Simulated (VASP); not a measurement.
# In2Se3 (Cmmm) in VASP: single point with PBE

Aim: the single point of In2Se3 with PBE.

Program: VASP 6.6.1. These are calculated values, not measurements. Logs are shortened: lines on timing, memory, paths and dates and some standing lists are left out, and cuts for length are marked.

### 1 The cell of the first run

Symmetry: Cmmm, No. 65, orthorhombic system. The conventional cell has a = 5.543 Å, b = 10.992 Å, c = 6.018 Å, α = 90.00°, β = 90.00°, γ = 90.00°. Within 4.1 Å of In (site symmetry mmm) lie 2 In at 3.01 Å and 8 Se at 4.08 to 4.09 Å. In (site symmetry mmm) has 4 Se at 2.75 to 2.77 Å and 2 In at 3.01 Å within 3.6 Å. Within 3.6 Å of Se (site symmetry mmm) lie 2 Se at 2.74 Å and 2 In at 2.77 Å. Within 3.6 Å of Se (site symmetry m2m) lie 3 Se at 2.74 to 2.77 Å and 1 In at 2.75 Å.

### 2 Single point, PBE

The input, POSCAR:

```
In2Se3
1.0
    2.7713232093     -5.4959720469      0.0000000000
    2.7713232093      5.4959720469      0.0000000000
    0.0000000000      0.0000000000      6.0179863809
In Se
2 3
Direct
    0.0000000000      0.0000000000      0.0000000000
    0.0000000000      0.0000000000      0.5000000000
    0.5000000000      0.5000000000      0.5000000000
    0.2504230297      0.7495769703      0.5000000000
    0.7495769703      0.2504230297      0.5000000000
```

The input, INCAR.step1:

```
SYSTEM = In2Se3
  ALGO = Normal
  EDIFF = 1E-6
  ENCUT = 520
  GGA = PE
  ISIF = 2
  ISMEAR = 0
  LASPH = .True.
  LCHARG = .True.
  LREAL = .False.
  LWAVE = .False.
  NBANDS = 30
  NELM = 60
  PREC = Accurate
  SIGMA = 0.1
```

The input, KPOINTS.step1:

```
k-points
0
Gamma
  8 8 6
  0 0 0
```

The input, INCAR.step2:

```
SYSTEM = In2Se3
  ALGO = Normal
  EDIFF = 1E-6
  ENCUT = 520
  GGA = PE
  ICHARG = 11
  ISIF = 2
  ISMEAR = -5
  LASPH = .True.
  LCHARG = .False.
  LORBIT = 11
  LREAL = .False.
  LWAVE = .False.
  NBANDS = 30
  NEDOS = 2001
  NELM = 60
  PREC = Accurate
  SIGMA = 0.1
```

The input, KPOINTS.step2:

```
k-points
0
Gamma
  12 12 9
  0 0 0
```

Potentials or basis: VASP PAW PBE potentials, release 64 (In_d, Se).

On the command line:

```
$ cat potpaw_PBE.64/In_d/POTCAR potpaw_PBE.64/Se/POTCAR > POTCAR
$ cp INCAR.step1 INCAR
$ cp KPOINTS.step1 KPOINTS
$ mpirun -np 1 vasp_std > vasp.out
$ cp INCAR.step2 INCAR
$ cp KPOINTS.step2 KPOINTS
$ mpirun -np 1 vasp_std > vasp.out
```

OUTCAR:

```text
SYSTEM = In2Se3
   EDIFF = 1E-6
   ENCUT = 520
   GGA = PE
   ICHARG = 11
   ISIF = 2
   ISMEAR = -5
   LASPH = .True.
   LORBIT = 11
   LREAL = .False.
   NELM = 60
   PREC = Accurate

 ion  position               nearest neighbor table
   1  0.000  0.000  0.000-   2 3.01   2 3.01
   2  0.000  0.000  0.500-   4 2.75   5 2.75   3 2.77   3 2.77   1 3.01   1 3.01
   3  0.500  0.500  0.500-   4 2.74   5 2.74   2 2.77   2 2.77
   4  0.250  0.750  0.500-   3 2.74   2 2.75   5 2.77   5 2.77
   5  0.750  0.250  0.500-   3 2.74   2 2.75   4 2.77   4 2.77

  LATTYP: Found a base centered orthorhombic cell.
 ALAT       =     5.5426464186
 B/A-ratio  =     1.9831580916
 C/A-ratio  =     1.0857604701

  Lattice vectors:

 A1 = (   2.7713232093,  -5.4959720469,   0.0000000000)
 A2 = (   2.7713232093,   5.4959720469,   0.0000000000)
 A3 = (   0.0000000000,   0.0000000000,   6.0179863809)

Analysis of symmetry for initial positions (statically):
=====================================================================
 Subroutine PRICEL returns:
 Original cell was already a primitive cell.

 Routine SETGRP: Setting up the symmetry group for a
 base centered orthorhombic supercell.

 Subroutine GETGRP returns: Found  8 space group operations
 (whereof  8 operations were pure point group operations)
 out of a pool of  8 trial point group operations.

The static configuration has the point symmetry D_2h.

Analysis of symmetry for dynamics (positions and initial velocities):
=====================================================================
 Subroutine PRICEL returns:
 Original cell was already a primitive cell.

 Routine SETGRP: Setting up the symmetry group for a
 base centered orthorhombic supercell.

 Subroutine GETGRP returns: Found  8 space group operations
 (whereof  8 operations were pure point group operations)
 out of a pool of  8 trial point group operations.

The dynamic configuration has the point symmetry D_2h.

 Subroutine INISYM returns: Found  8 space group operations
 (whereof  8 operations are pure point group operations),
 and found     1 'primitive' translations

----------------------------------------------------------------------------------------

                                     Primitive cell

  volume of cell :     183.3213

  direct lattice vectors                    reciprocal lattice vectors
     2.771323209 -5.495972047  0.000000000     0.180419230 -0.090975717  0.000000000
     2.771323209  5.495972047  0.000000000     0.180419230  0.090975717  0.000000000
     0.000000000  0.000000000  6.017986381     0.000000000  0.000000000  0.166168538

  length of vectors
     6.155155650  6.155155650  6.017986381     0.202058605  0.202058605  0.166168538

  position of ions in fractional coordinates (direct lattice)
     0.000000000  0.000000000  0.000000000
     0.000000000  0.000000000  0.500000000
     0.500000000  0.500000000  0.500000000
     0.250423030  0.749576970  0.500000000
     0.749576970  0.250423030  0.500000000

  ion indices of the primitive-cell ions
   primitive index   ion index
                 1           1
                 2           2
                 3           3
                 4           4
                 5           5

----------------------------------------------------------------------------------------

 KPOINTS: k-points

Automatic generation of k-mesh.
 Grid dimensions read from file:
 generate k-points for:   12   12    9

 Generating k-lattice:

  Cartesian coordinates                     Fractional coordinates (reciprocal lattice)
     0.015034936 -0.007581310  0.000000000     0.083333333  0.000000000  0.000000000
     0.015034936  0.007581310  0.000000000     0.000000000  0.083333333  0.000000000
     0.000000000  0.000000000  0.018463171     0.000000000  0.000000000  0.111111111

  Length of vectors
     0.016838217  0.016838217  0.018463171

  Shift w.r.t. Gamma in fractional coordinates (k-lattice)
     0.000000000  0.000000000  0.000000000

 TETIRR: Found   1950 inequivalent tetrahedra from     7776

 Subroutine IBZKPT returns following result:
 ===========================================

 Found    215 irreducible k-points:

 Following reciprocal coordinates:
            Coordinates               Weight
  0.000000  0.000000  0.000000      1.000000
  0.083333  0.000000  0.000000      4.000000
  0.166667  0.000000  0.000000      4.000000
  0.250000  0.000000  0.000000      4.000000
  0.333333  0.000000  0.000000      4.000000
  0.416667 -0.000000  0.000000      4.000000
[... 16 lines left out ...]
  0.500000  0.166667  0.000000      4.000000
 -0.416667  0.166667  0.000000      4.000000
 [... further k-points ...]
   k-points           NKPTS =    215   k-points in BZ     NKDIM =    215   number of bands    NBANDS=     30
   number of dos      NEDOS =   2001   number of ions     NIONS =      5
   total plane-waves  NPLWV = 110592
   dimension x,y,z NGX =    48 NGY =   48 NGZ =   48
   dimension x,y,z NGXF=    96 NGYF=   96 NGZF=   96
   ions per type =               2   3
   NGX,Y,Z   is equivalent  to a cutoff of  12.96, 12.96, 13.26 a.u.
   NGXF,Y,Z  is equivalent  to a cutoff of  25.93, 25.93, 26.52 a.u.
 SYSTEM =  In2Se3
   PREC   = accura    normal or accurate (medium, high low for compatibility)
   ISTART =      0    job   : 0-new  1-cont  2-samecut
   ICHARG =     11    charge: 1-file 2-atom 10-const
   ISPIN  =      1    spin polarized calculation?
   LNONCOLLINEAR =      F non collinear calculations
   LSORBIT =      F    spin-orbit coupling
   LASPH  =      T    aspherical Exc in radial PAW
   ENCUT  =  520.0 eV  38.22 Ry    6.18 a.u.  11.44 11.44 11.19*2*pi/ulx,y,z
   NELM   =     60;   NELMIN=  2; NELMDL=  0     # of ELM steps
   EDIFF  = 0.1E-05   stopping-criterion for ELM
   LREAL  =      F    real-space projection
   EDIFFG = 0.1E-04   stopping-criterion for IOM
   NSW    =      0    number of steps for IOM
   IBRION =     -1    ionic relax: 0-MD 1-quasi-New 2-CG
   NFREE  =      0    steps in history (QN), initial steepest desc. (CG)
   ISIF   =      2    stress and relaxation
   ISYM   =      2    0-nonsym 1-usesym 2-fastsym
   POTIM  = 0.5000    time-step for ionic-motion
   TEBEG  =    0.0;   TEEND  =   0.0 temperature during run
   PSTRESS=    0.0 pullay stress
   NELECT =      44.0000    total number of electrons
   NUPDOWN=      -1.0000    fix difference up-down
   EMIN   =  10.00;   EMAX   =-10.00  energy-range for DOS
   EFERMI =   0.00;   METHOD = LEGACY
   ISMEAR =    -5;   SIGMA  =   0.10  broadening in eV -4-tet -1-fermi 0-gaus
   EFERMI_NEDOS =   21; number of points for ismear=-14 and -15
   IALGO  =     38    algorithm
   IMIX   =      4    mixing-type and parameters
     AMIX     =   0.40;   BMIX     =  1.00
     AMIX_MAG =   1.60;   BMIX_MAG =  1.00
  volume/ion in A,a.u.               =      36.66       247.42
  Fermi-wavevector in a.u.,A,eV,Ry     =   1.017391  1.922591 14.083192  1.035085
  Thomas-Fermi vector in A             =   2.150790
   LORBIT       =     11    0 simple, 1 ext, 2 COOP (PROOUT), +10 PAW based schemes
   GGA     = PE    functional components
   LHFCALC =     F    Hartree Fock is set to
   AEXX    =    0.0000 exact exchange contribution
   IVDW    =     0    specifies the selected vdW correction
   LEPSILON=     F    determine dielectric tensor
   LRPA    =     F    only Hartree local field effects (RPA)
 non-spin polarized calculation
 Fermi weights with tetrahedron method with Bloechl corrections
  energy-cutoff  :      520.00
  volume of cell :      183.32
 maximum number of plane-waves:      4970
 NGX is ok and might be reduce to    48

 number of electron      44.0000000 magnetization

 Free energy of the ion-electron system (eV)
  ---------------------------------------------------
  ext. energy  EPLUGINS =         0.00000000
  ---------------------------------------------------
  free energy    TOTEN  =       -15.28603527 eV

  energy without entropy =      -15.28603527  energy(sigma->0) =      -15.28603527

 E-fermi :   2.2967     XC(G=0):  -7.6584

 val. band max:        2.3448063460   @ k =   0.1667   0.0000   0.0000
 cond. band min:       2.2118811208   @ k =   0.2500   0.0000   0.0000
 fundamental gap:     -0.1329252253
 Fermi energy:         2.2967448799

 k-point     1 :       0.0000    0.0000    0.0000
  band No.  band energies     occupation
      1     -12.9579      2.00000
      2     -12.8453      2.00000
      3     -12.8451      2.00000
      4     -12.7917      2.00000
      5     -12.7791      2.00000
      6     -12.4698      2.00000
[... 22 lines left out ...]
     29       7.5417      0.00000
     30       8.4148      0.00000

 k-point     2 :       0.0833    0.0000    0.0000
  band No.  band energies     occupation
      1     -12.9569      2.00000
      2     -12.8452      2.00000
      3     -12.8451      2.00000
      4     -12.7918      2.00000
      5     -12.7792      2.00000
      6     -12.4641      2.00000
[... 22 lines left out ...]
     29       7.6037      0.00000
     30       8.4618      0.00000

 k-point     3 :       0.1667    0.0000    0.0000
  band No.  band energies     occupation
      1     -12.9542      2.00000
      2     -12.8452      2.00000
      3     -12.8448      2.00000
      4     -12.7920      2.00000
      5     -12.7792      2.00000
      6     -12.4498      2.00000
[... 22 lines left out ...]
     29       7.7867      0.00000
     30       8.5355      0.00000

 k-point     4 :       0.2500    0.0000    0.0000
  band No.  band energies     occupation
      1     -12.9512      2.00000
      2     -12.8453      2.00000
      3     -12.8443      2.00000
      4     -12.7923      2.00000
      5     -12.7792      2.00000
      6     -12.4309      2.00000
[... 22 lines left out ...]
     29       8.0836      0.00000
     30       8.2870      0.00000

 k-point     5 :       0.3333    0.0000    0.0000
  band No.  band energies     occupation
      1     -12.9487      2.00000
      2     -12.8453      2.00000
      3     -12.8438      2.00000
      4     -12.7926      2.00000
      5     -12.7793      2.00000
      6     -12.4120      2.00000
[... 22 lines left out ...]
     29       7.6846      0.00000
     30       8.1527      0.00000
[... 526 lines left out ...]
     29       7.6818      0.00000
     30       8.5647      0.00000

 k-point    22 :       0.4167    0.1667    0.0000
  band No.  band energies     occupation
      1     -12.9465      2.00000
      2     -12.8453      2.00000
      3     -12.8436      2.00000
      4     -12.7928      2.00000
      5     -12.7793      2.00000
      6     -12.4034      2.00000
[... 22 lines left out ...]
     29       7.6097      0.00000
     30       8.5590      0.00000

 k-point    23 :       0.5000    0.1667    0.0000
  band No.  band energies     occupation
      1     -12.9472      2.00000
      2     -12.8453      2.00000
      3     -12.8438      2.00000
      4     -12.7926      2.00000
      5     -12.7794      2.00000
      6     -12.4191      2.00000
[... 22 lines left out ...]
     29       7.6655      0.00000
     30       8.5173      0.00000

 k-point    24 :      -0.4167    0.1667    0.0000
  band No.  band energies     occupation
      1     -12.9487      2.00000
      2     -12.8452      2.00000
      3     -12.8443      2.00000
      4     -12.7923      2.00000
      5     -12.7794      2.00000
      6     -12.4417      2.00000
[... 22 lines left out ...]
     29       8.3267      0.00000
     30       8.5189      0.00000

 [... further k-points ...]

------------------------ aborting loop because EDIFF is reached ----------------------------------------

  FORCE on cell =-STRESS in cart. coord.  units (eV):
  Direction    XX          YY          ZZ          XY          YZ          ZX
  --------------------------------------------------------------------------------------
  -------------------------------------------------------------------------------------
  Total       -0.1716388     -1.3164868      0.3539551     -0.0000000      0.0000000      0.0000000
  in kB       -1.5000759    -11.5057305      3.0934700     -0.0000000      0.0000000      0.0000000
  external PRESSURE =      -3.3041121 kB  Pullay stress =       0.0000000 kB

 VOLUME and BASIS-vectors are now :
 -----------------------------------------------------------------------------
  energy-cutoff  :      520.00
  volume of cell :      183.32
      direct lattice vectors                 reciprocal lattice vectors
     2.771323209 -5.495972047  0.000000000     0.180419230 -0.090975717  0.000000000
     2.771323209  5.495972047  0.000000000     0.180419230  0.090975717  0.000000000
     0.000000000  0.000000000  6.017986381     0.000000000  0.000000000  0.166168538

 POSITION                                       TOTAL-FORCE (eV/Angst)
 -----------------------------------------------------------------------------------
      0.00000      0.00000      0.00000         0.000000      0.000000      0.000000
      0.00000      0.00000      3.00899         0.000000      0.000000      0.000000
      2.77132      0.00000      3.00899         0.000000     -0.000000      0.000000
      2.77132      2.74334      3.00899         0.000000     -0.000157      0.000000
      2.77132     -2.74334      3.00899         0.000000      0.000157      0.000000
 -----------------------------------------------------------------------------------
    total drift:                               -0.000000     -0.000000      0.000000

  FREE ENERGIE OF THE ION-ELECTRON SYSTEM (eV)
  ---------------------------------------------------
  free  energy   TOTEN  =       -15.2860352668 eV

  energy  without entropy=      -15.2860352668  energy(sigma->0) =      -15.28603527

 total charge

# of ion       s       p       d       tot
------------------------------------------
    1        1.138   0.243   9.837  11.219
    2        0.909   0.578   9.884  11.372
    3        1.501   2.182   0.033   3.717
    4        1.504   2.184   0.036   3.724
    5        1.504   2.184   0.036   3.724
--------------------------------------------------
tot          6.557   7.373  19.827  33.756
```

Run time: 34 min. Hardware: 1 thread of Intel Xeon 8259CL, shared host; peak memory 1.1 GiB.

Results:

* Valence electrons inside the program's atomic spheres: In 11.22, 11.37; Se 3.72

Caveat: spin-orbit coupling is left out, which moves the levels of the heavy elements; tetrahedron occupations give inexact forces and stress in metals.
